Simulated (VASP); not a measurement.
# HfH5 (Cmmm) in VASP: further runs, part 2 of 3

VASP 6.6.1. The steps go on from the part before.

## 3. Single point, PBE

The input, INCAR:

```
SYSTEM = HfH5
ALGO = Normal
EDIFF = 1E-7
ENCUT = 520
GGA = PE
ISIF = 2
ISMEAR = 0
LASPH = .True.
LCHARG = .False.
LREAL = .False.
LWAVE = .False.
NBANDS = 16
NELM = 60
PREC = Accurate
SIGMA = 0.1
```

The input, KPOINTS:

```
k-points
0
Gamma
  6 6 6
  0 0 0
```

The input, POSCAR:

```
HfH5
1.0
    1.6477044636     -3.4520871289      0.0000000000
    1.6477044636      3.4520871289      0.0000000000
    0.0000000000      0.0000000000      3.2601561823
Hf H
1 5
Direct
    0.5000000000      0.5000000000      0.0000000000
    0.1858240890      0.8141759110      0.0000000000
    0.3427685021      0.6572314979      0.5000000000
    0.6572314979      0.3427685021      0.5000000000
    0.0000000000      0.0000000000      0.5000000000
    0.8141759110      0.1858240890      0.0000000000
```

Potentials or basis: VASP PAW PBE potentials, release 64 (Hf_pv, H).

Launch:

```bash
> cat potpaw_PBE.64/Hf_pv/POTCAR potpaw_PBE.64/H/POTCAR > POTCAR
> mpirun -np 1 vasp_std > vasp.out
```

OUTCAR:

```text
SYSTEM = HfH5
   EDIFF = 1E-7
   ENCUT = 520
   GGA = PE
   ISIF = 2
   ISMEAR = 0
   LASPH = .True.
   LREAL = .False.
   NELM = 60
   PREC = Accurate

 ion  position               nearest neighbor table
   1  0.500  0.500  0.000-   3 1.96   4 1.96   3 1.96   4 1.96   2 2.09   6 2.09   2 2.09   6 2.09
                             2 2.17   6 2.17   5 2.32   5 2.32   5 2.32   5 2.32
   2  0.186  0.814  0.000-   1 2.09   1 2.09   1 2.17
   3  0.343  0.657  0.500-   1 1.96   1 1.96
   4  0.657  0.343  0.500-   1 1.96   1 1.96
   5  0.000  0.000  0.500-   1 2.32   1 2.32   1 2.32   1 2.32
   6  0.814  0.186  0.000-   1 2.09   1 2.09   1 2.17

  LATTYP: Found a base centered orthorhombic cell.
 ALAT       =     3.2954089272
 B/A-ratio  =     2.0950887766
 C/A-ratio  =     0.9893024673

  Lattice vectors:

 A1 = (   1.6477044636,  -3.4520871289,   0.0000000000)
 A2 = (   1.6477044636,   3.4520871289,   0.0000000000)
 A3 = (   0.0000000000,   0.0000000000,   3.2601561823)

Analysis of symmetry for initial positions (statically):
=====================================================================
 Subroutine PRICEL returns:
 Original cell was already a primitive cell.

 Routine SETGRP: Setting up the symmetry group for a
 base centered orthorhombic supercell.

 Subroutine GETGRP returns: Found  8 space group operations
 (whereof  8 operations were pure point group operations)
 out of a pool of  8 trial point group operations.

The static configuration has the point symmetry D_2h.

Analysis of symmetry for dynamics (positions and initial velocities):
=====================================================================
 Subroutine PRICEL returns:
 Original cell was already a primitive cell.

 Routine SETGRP: Setting up the symmetry group for a
 base centered orthorhombic supercell.

 Subroutine GETGRP returns: Found  8 space group operations
[... 133 lines left out ...]
  Fermi-wavevector in a.u.,A,eV,Ry     =   1.210678  2.287850 19.942630  1.465742
  Thomas-Fermi vector in A             =   2.346218
   LORBIT       =      0    0 simple, 1 ext, 2 COOP (PROOUT), +10 PAW based schemes
   GGA     = PE    functional components
   LHFCALC =     F    Hartree Fock is set to
   AEXX    =    0.0000 exact exchange contribution
   IVDW    =     0    specifies the selected vdW correction
   LEPSILON=     F    determine dielectric tensor
   LRPA    =     F    only Hartree local field effects (RPA)
 non-spin polarized calculation
 Gauss-broadening in eV      SIGMA  =   0.10
  energy-cutoff  :      520.00
  volume of cell :       37.09
 maximum number of plane-waves:      1018
   NGX = 15   NGY = 15   NGZ = 13

 number of electron      14.9999999 magnetization

 Free energy of the ion-electron system (eV)
  ---------------------------------------------------
  ext. energy  EPLUGINS =         0.00000000
  ---------------------------------------------------
  free energy    TOTEN  =       -26.69851439 eV

  energy without entropy =      -26.69554971  energy(sigma->0) =      -26.69703205

 E-fermi :   2.7453     XC(G=0): -11.0049

 val. band max:        2.6853845029   @ k =   0.5000   0.1667   0.1667
 cond. band min:       2.8073148707   @ k =   0.3333   0.3333   0.1667
 fundamental gap:      0.1219303678
 Fermi energy:         2.7453251769

 k-point     1 :       0.0000    0.0000    0.0000
  band No.  band energies     occupation
      1     -27.3368      2.00000
      2     -27.2223      2.00000
      3     -27.0572      2.00000
      4      -7.8433      2.00000
      5      -1.5424      2.00000
      6       0.5485      2.00000
[... 433 lines left out ...]
      3     -27.1442      2.00000
      4      -4.6659      2.00000
      5      -3.0455      2.00000
      6      -0.8876      2.00000
[... 8 lines left out ...]
     15      13.9842      0.00000
     16      16.2227      0.00000

 [... further k-points ...]

------------------------ aborting loop because EDIFF is reached ----------------------------------------

  FORCE on cell =-STRESS in cart. coord.  units (eV):
  Direction    XX          YY          ZZ          XY          YZ          ZX
  --------------------------------------------------------------------------------------
  -------------------------------------------------------------------------------------
  Total       -0.1661444     -0.1349149     -0.1636199     -0.0000000      0.0000000      0.0000000
  in kB       -7.1773927     -5.8282878     -7.0683389     -0.0000000      0.0000000      0.0000000
  external PRESSURE =      -6.6913398 kB  Pullay stress =       0.0000000 kB

 VOLUME and BASIS-vectors are now :
 -----------------------------------------------------------------------------
  energy-cutoff  :      520.00
  volume of cell :       37.09
      direct lattice vectors                 reciprocal lattice vectors
     1.647704464 -3.452087129  0.000000000     0.303452476 -0.144839913  0.000000000
     1.647704464  3.452087129  0.000000000     0.303452476  0.144839913  0.000000000
     0.000000000  0.000000000  3.260156182     0.000000000  0.000000000  0.306733771

 POSITION                                       TOTAL-FORCE (eV/Angst)
 -----------------------------------------------------------------------------------
      1.64770      0.00000      0.00000         0.000000     -0.000000      0.000000
      1.64770      2.16913      0.00000        -0.000000      0.004338     -0.000000
      1.64770      1.08555      1.63008        -0.000000      0.001201      0.000000
      1.64770     -1.08555      1.63008        -0.000000     -0.001201      0.000000
      0.00000      0.00000      1.63008        -0.000000     -0.000000      0.000000
      1.64770     -2.16913      0.00000        -0.000000     -0.004338      0.000000
 -----------------------------------------------------------------------------------
    total drift:                                0.000000      0.000000     -0.000000

  FREE ENERGIE OF THE ION-ELECTRON SYSTEM (eV)
  ---------------------------------------------------
  free  energy   TOTEN  =       -26.6985143918 eV

  energy  without entropy=      -26.6955497128  energy(sigma->0) =      -26.69703205
```

OSZICAR:

```text
N       E                     dE             d eps       ncg     rms          rms(c)
DAV:   1     0.199464397151E+02    0.19946E+02   -0.72740E+03  1672   0.827E+02
DAV:   2    -0.269976307187E+02   -0.46944E+02   -0.44379E+02  2192   0.191E+02
DAV:   3    -0.282929940385E+02   -0.12954E+01   -0.12933E+01  2080   0.227E+01
DAV:   4    -0.282989187078E+02   -0.59247E-02   -0.59245E-02  2032   0.183E+00
DAV:   5    -0.282989626054E+02   -0.43898E-04   -0.43897E-04  2128   0.143E-01    0.523E+01
DAV:   6    -0.269044382065E+02    0.13945E+01   -0.88716E-01  1912   0.741E+00    0.350E+01
DAV:   7    -0.267943497597E+02    0.11009E+00   -0.10162E+00  2128   0.755E+00    0.641E+00
DAV:   8    -0.267065775142E+02    0.87772E-01   -0.31162E-01  1824   0.427E+00    0.139E+00
DAV:   9    -0.266983161030E+02    0.82614E-02   -0.28156E-02  2072   0.132E+00    0.440E-01
DAV:  10    -0.266985014682E+02   -0.18537E-03   -0.20097E-03  2136   0.285E-01    0.356E-01
DAV:  11    -0.266985148988E+02   -0.13431E-04   -0.59168E-05  2048   0.627E-02    0.508E-02
DAV:  12    -0.266985142711E+02    0.62772E-06   -0.51314E-06  2104   0.171E-02    0.804E-03
DAV:  13    -0.266985144454E+02   -0.17430E-06   -0.55747E-07  2104   0.573E-03    0.380E-03
DAV:  14    -0.266985143918E+02    0.53572E-07   -0.39220E-08  1408   0.159E-03
   1 F= -.26698514E+02 E0= -.26697032E+02  d E =-.296468E-02
```

It took 14 s on 1 thread of Intel Xeon 6975P-C (Granite Rapids), shared host; peak memory 0.16 GiB.

Results:

* Free energy: -26.6985 eV
* Pressure: -0.7 GPa
* Largest force: 0.004 eV/Å
* Band gap on the k mesh: zero (an odd number of electrons rules out a gap without spin polarisation)

Forces in eV/Å, atoms in the order of the input:
```
Hf   0.000  0.000  0.000
H    0.000  0.004  0.000
H    0.000  0.001  0.000
H    0.000 -0.001  0.000
H    0.000  0.000  0.000
H    0.000 -0.004  0.000
```

Caveat: spin-orbit coupling is left out, which moves the levels of the heavy elements; an odd number of electrons without spin polarisation forces a metal; a magnetic or distorted state may lie lower.

## 4. Relaxation of cell and atoms, PBE

The input, INCAR:

```
SYSTEM = HfH5
PREC = Accurate ; ENCUT = 600
EDIFF = 1E-7 ; ISMEAR = 0
SIGMA = 0.1 ; LREAL = .FALSE.
LASPH = .TRUE. ; NELM = 80
ALGO = Normal ; ISIF = 3
LWAVE = .FALSE. ; LCHARG = .FALSE.
GGA = PE ; IBRION = 2
NSW = 90 ; EDIFFG = -0.04
```

The input, KPOINTS:

```
Automatic mesh
0
G
  6 6 6
  0 0 0
```

The input, POSCAR:

```
HfH5
1.0
    1.6512851277     -3.4328332975      0.0000000000
    1.6512851277      3.4328332975      0.0000000000
    0.0000000000      0.0000000000      3.2685171738
Hf H
1 5
Direct
    0.5000000000      0.5000000000      0.0000000000
    0.1857345759      0.8142654241      0.0000000000
    0.3424078189      0.6575921811      0.5000000000
    0.6575921811      0.3424078189      0.5000000000
    0.0000000000      0.0000000000      0.5000000000
    0.8142654241      0.1857345759      0.0000000000
```

Launch:

```bash
> cat potpaw_PBE.64/Hf_pv/POTCAR potpaw_PBE.64/H/POTCAR > POTCAR
> mpirun -np 1 vasp_std > vasp.out
```

Run time: 20 s. Hardware: 1 thread of Intel Xeon 6975P-C (Granite Rapids), shared host; peak memory 0.18 GiB.

It converged, with:

```
Free energy                           : -26.7006 eV
Relaxed volume                        : 6.16 Å³/atom
Relaxed cell                          : a = 3.811 Å, b = 3.811 Å, c = 3.261 Å, α = 90.00°, β = 90.00°, γ = 128.74°
Space group after relaxing (to 0.1 Å) : Cmmm (No. 65)
Energy gained by relaxing             : 0.1 meV/atom
Ionic steps                           : 2
Pressure after relaxing               : -0.1 GPa
Largest force after relaxing          : 0.004 eV/Å
Band gap on the k mesh                : zero (an odd number of electrons rules out a gap without spin polarisation)
```

Forces in eV/Å, atoms in the order of the input:
```
Hf   0.000  0.000  0.000
H    0.000  0.000  0.000
H    0.000  0.004  0.000
H    0.000 -0.004  0.000
H    0.000  0.000  0.000
H    0.000  0.000  0.000
```

Stress tensor (GPa, compression positive):
```
-0.43  0.00  0.00
 0.00  0.59  0.00
 0.00  0.00 -0.41
```

Step by step:
```csv
step,energy change (eV),largest force (eV/Å),pressure (GPa),volume (Å³)
1,0.0000,0.0090,-0.53,37.06
2,-0.0008,0.0044,-0.08,36.95
```

Final structure:
```
CELL_PARAMETERS angstrom
1.64847 -3.43621 0.00000
1.64847 3.43621 0.00000
0.00000 0.00000 3.26114
ATOMIC_POSITIONS crystal
Hf 0.50000 0.50000 0.00000
H 0.18567 0.81433 0.00000
H 0.34247 0.65753 0.50000
H 0.65753 0.34247 0.50000
H 0.00000 0.00000 0.50000
H 0.81433 0.18567 0.00000
```

Levels at points of the mesh, in eV from the Fermi level:
```csv
k point,band 5,band 6,band 7,band 8,band 9,band 10
"(0.00, 0.00, 0.00)",-4.30,-2.17,0.71,1.34,2.00,4.09
"(0.50, 0.00, 0.00)",-5.92,-3.75,-0.94,1.97,2.39,3.06
"(0.50, 0.50, 0.00)",-6.92,-3.89,1.06,2.36,3.43,4.25
"(0.00, 0.00, 0.50)",-6.34,-2.23,0.40,1.38,1.70,2.60
"(0.50, 0.00, 0.50)",-4.90,-3.15,-3.11,-2.58,3.65,6.31
"(0.50, 0.50, 0.50)",-4.59,-4.01,-3.94,2.13,2.23,4.49
```

Caveat: spin-orbit coupling is left out, which moves the levels of the heavy elements; an odd number of electrons without spin polarisation forces a metal; a magnetic or distorted state may lie lower.

## 5. Single point, PBE

This run uses another cell than the first one, of 6.16 Å³/atom.

The input, INCAR:

```
SYSTEM = HfH5
  PREC = Accurate
  ENCUT = 520
  EDIFF = 1E-6
  ISMEAR = 0
  SIGMA = 0.1
  LREAL = .FALSE.
  LASPH = .TRUE.
  NELM = 60
  ALGO = Normal
  ISIF = 2
  LWAVE = .FALSE.
  LCHARG = .FALSE.
  GGA = PE
  NBANDS = 16
```

The input, KPOINTS:

```
regular mesh
0
G
  12 12 12
  0 0 0
```

The input, POSCAR:

```
HfH5
1.0
    1.6443769102     -3.4267325628      0.0000000000
    1.6443769102      3.4267325628      0.0000000000
    0.0000000000      0.0000000000      3.2785274812
Hf H
1 5
Direct
    0.5000000000      0.5000000000      0.0000000000
    0.1860400840      0.8139599160      0.0000000000
    0.3416441756      0.6583558244      0.5000000000
    0.6583558244      0.3416441756      0.5000000000
    0.0000000000      0.0000000000      0.5000000000
    0.8139599160      0.1860400840      0.0000000000
```

Potentials or basis: VASP PAW PBE potentials, release 64 (Hf_pv, H).

Launch:

```bash
> cat potpaw_PBE.64/Hf_pv/POTCAR potpaw_PBE.64/H/POTCAR > POTCAR
> mpirun -np 1 vasp_std > vasp.out
```

OUTCAR:

```text
SYSTEM = HfH5
   PREC = Accurate
   ENCUT = 520
   EDIFF = 1E-6
   ISMEAR = 0
   LREAL = .FALSE.
   LASPH = .TRUE.
   NELM = 60
   ISIF = 2
   GGA = PE

 ion  position               nearest neighbor table
   1  0.500  0.500  0.000-   3 1.97   4 1.97   3 1.97   4 1.97   2 2.08   6 2.08   2 2.08   6 2.08
                             2 2.15   6 2.15   5 2.32   5 2.32   5 2.32   5 2.32
   2  0.186  0.814  0.000-   1 2.08   1 2.08   1 2.15
   3  0.342  0.658  0.500-   1 1.97   1 1.97
   4  0.658  0.342  0.500-   1 1.97   1 1.97
   5  0.000  0.000  0.500-   1 2.32   1 2.32   1 2.32   1 2.32
   6  0.814  0.186  0.000-   1 2.08   1 2.08   1 2.15

  LATTYP: Found a base centered orthorhombic cell.
 ALAT       =     3.2887538204
 B/A-ratio  =     2.0839094380
 C/A-ratio  =     0.9968905124

  Lattice vectors:

 A1 = (   1.6443769102,  -3.4267325628,   0.0000000000)
 A2 = (   1.6443769102,   3.4267325628,   0.0000000000)
 A3 = (   0.0000000000,   0.0000000000,   3.2785274812)

Analysis of symmetry for initial positions (statically):
=====================================================================
 Subroutine PRICEL returns:
 Original cell was already a primitive cell.

 Routine SETGRP: Setting up the symmetry group for a
 base centered orthorhombic supercell.

 Subroutine GETGRP returns: Found  8 space group operations
 (whereof  8 operations were pure point group operations)
 out of a pool of  8 trial point group operations.

The static configuration has the point symmetry D_2h.

Analysis of symmetry for dynamics (positions and initial velocities):
=====================================================================
 Subroutine PRICEL returns:
 Original cell was already a primitive cell.

 Routine SETGRP: Setting up the symmetry group for a
 base centered orthorhombic supercell.

 Subroutine GETGRP returns: Found  8 space group operations
[... 133 lines left out ...]
  Fermi-wavevector in a.u.,A,eV,Ry     =   1.212202  2.290730 19.992870  1.469434
  Thomas-Fermi vector in A             =   2.347694
   LORBIT       =      0    0 simple, 1 ext, 2 COOP (PROOUT), +10 PAW based schemes
   GGA     = PE    functional components
   LHFCALC =     F    Hartree Fock is set to
   AEXX    =    0.0000 exact exchange contribution
   IVDW    =     0    specifies the selected vdW correction
   LEPSILON=     F    determine dielectric tensor
   LRPA    =     F    only Hartree local field effects (RPA)
 non-spin polarized calculation
 Gauss-broadening in eV      SIGMA  =   0.10
  energy-cutoff  :      520.00
  volume of cell :       36.95
 maximum number of plane-waves:      1014
   NGX = 15   NGY = 15   NGZ = 13

 number of electron      15.0000000 magnetization

 Free energy of the ion-electron system (eV)
  ---------------------------------------------------
  ext. energy  EPLUGINS =         0.00000000
  ---------------------------------------------------
  free energy    TOTEN  =       -26.68997160 eV

  energy without entropy =      -26.68793379  energy(sigma->0) =      -26.68895270

 E-fermi :   2.9964     XC(G=0): -11.0246

 val. band max:        2.9361229406   @ k =   0.2500   0.1667   0.0833
 cond. band min:       2.9971838581   @ k =  -0.1667   0.1667   0.0833
 fundamental gap:      0.0610609175
 Fermi energy:         2.9963725566

 k-point     1 :       0.0000    0.0000    0.0000
  band No.  band energies     occupation
      1     -27.3075      2.00000
      2     -27.1993      2.00000
      3     -27.0554      2.00000
      4      -7.8440      2.00000
      5      -1.5729      2.00000
      6       0.6374      2.00000
[... 433 lines left out ...]
      3     -27.0354      2.00000
      4      -5.6671      2.00000
      5      -2.0015      2.00000
      6      -1.2676      2.00000
[... 8 lines left out ...]
     15      14.9563      0.00000
     16      16.2369      0.00000

 [... further k-points ...]

------------------------ aborting loop because EDIFF is reached ----------------------------------------

  FORCE on cell =-STRESS in cart. coord.  units (eV):
  Direction    XX          YY          ZZ          XY          YZ          ZX
  --------------------------------------------------------------------------------------
  -------------------------------------------------------------------------------------
  Total       -0.1711979     -0.1625708     -0.1435251      0.0000000      0.0000000      0.0000000
  in kB       -7.4236685     -7.0495733     -6.2236895      0.0000000      0.0000000      0.0000000
  external PRESSURE =      -6.8989771 kB  Pullay stress =       0.0000000 kB

 VOLUME and BASIS-vectors are now :
 -----------------------------------------------------------------------------
  energy-cutoff  :      520.00
  volume of cell :       36.95
      direct lattice vectors                 reciprocal lattice vectors
     1.644376910 -3.426732563  0.000000000     0.304066541 -0.145911591  0.000000000
     1.644376910  3.426732563  0.000000000     0.304066541  0.145911591  0.000000000
     0.000000000  0.000000000  3.278527481     0.000000000  0.000000000  0.305014982

 POSITION                                       TOTAL-FORCE (eV/Angst)
 -----------------------------------------------------------------------------------
      1.64438      0.00000      0.00000        -0.000000      0.000000     -0.000000
      1.64438      2.15171      0.00000         0.000000      0.005306      0.000000
      1.64438      1.08529      1.63926         0.000000     -0.003223      0.000000
      1.64438     -1.08529      1.63926         0.000000      0.003223     -0.000000
      0.00000      0.00000      1.63926         0.000000      0.000000     -0.000000
      1.64438     -2.15171      0.00000         0.000000     -0.005306     -0.000000
 -----------------------------------------------------------------------------------
    total drift:                                0.000000      0.000000     -0.000000

  FREE ENERGIE OF THE ION-ELECTRON SYSTEM (eV)
  ---------------------------------------------------
  free  energy   TOTEN  =       -26.6899716030 eV

  energy  without entropy=      -26.6879337883  energy(sigma->0) =      -26.68895270
```

stdout:

```text
POSCAR found type information on POSCAR HfH
 POSCAR found :  2 types and       6 ions
 scaLAPACK will be used
 LDA part: xc-table for (Slater+PW92), standard interpolation
 POSCAR, INCAR and KPOINTS ok, starting setup
 FFT: planning ... GRIDC
 FFT: planning ... GRID_SOFT
 FFT: planning ... GRID
 WAVECAR not read
 entering main loop
```

Wall time 53 s (1 thread of Intel Xeon 6975P-C (Granite Rapids), shared host); peak memory 0.28 GiB.

Results:

```
Free energy            : -26.6900 eV
Pressure               : -0.7 GPa
Largest force          : 0.005 eV/Å
Band gap on the k mesh : zero (an odd number of electrons rules out a gap without spin polarisation)
```

Forces on the atoms (eV/Å):
```
Hf   0.000  0.000  0.000
H    0.000  0.005  0.000
H    0.000 -0.003  0.000
H    0.000  0.003  0.000
H    0.000  0.000  0.000
H    0.000 -0.005  0.000
```

Caveat: spin-orbit coupling is left out, which moves the levels of the heavy elements; an odd number of electrons without spin polarisation forces a metal; a magnetic or distorted state may lie lower.

(Part 2 of 3 ends here.)

The gap in the log of VASP goes by the Fermi energy; the results here count the filled bands.